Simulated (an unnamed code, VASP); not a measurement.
Zr3C2: VASP beside the unnamed code

```
Zr C
1.0
     4.44275    0.00000    0.00000
     0.00000    4.44275    0.00000
     0.00000    0.00000    3.43819
Zr C
3 2
Direct
  0.00000 0.50000 0.00000
  0.50000 0.00000 0.00000
  0.50000 0.50000 0.00000
  0.50000 0.50000 0.50000
  0.00000 0.00000 0.50000
```

Alike in both runs: task relaxation of cell and atoms; functional PBE; k mesh 4 × 4 × 6; occupations gaussian, width 0.1 eV; no spin polarisation.

|  | VASP | unnamed code |
| --- | --- | --- |
| version | VASP 6.6.1 | unnamed code |
| potentials or method | VASP PAW PBE potentials, release 64 (Zr_sv, C), cutoff 600 eV | scalar-relativistic, plane waves, PAW |
| valence electrons in the cell | 44 | 44 |

|  | VASP | unnamed code | unnamed code less VASP |
| --- | --- | --- | --- |
| gap on the k mesh at the Fermi level, each at its own relaxed structure (eV) | none | none | - |
| relaxed volume (Å³/atom) | 20.97 | 20.93 | -0.047 |
| relaxed length of the cell vector where the two differ most in proportion (Å) | 5.135 | 5.128 | -0.0075 |

A gap of «none» marks a metal or a gap that the smearing closes.

Noted on VASP's run: the volume moved by over 15 %.

Time and hardware:

|  | VASP | unnamed code |
| --- | --- | --- |
| wall time | not given | 24 s |
| run on | 1 core | 1 thread |
| processor | Intel Xeon 8259CL | Arm Neoverse V2 |
| launch command | `mpirun -np 1 vasp_std > vasp.out` | `dft run input.yaml --threads 1 --pin off --max-ram 2048MiB --backend cpu --events-out ev --progress --plain --runs-dir out` |

Each time is that of a single run on a shared host, so it is rough. The unnamed code's time covers its whole relaxation, of 9 steps. The unnamed code was a development build.
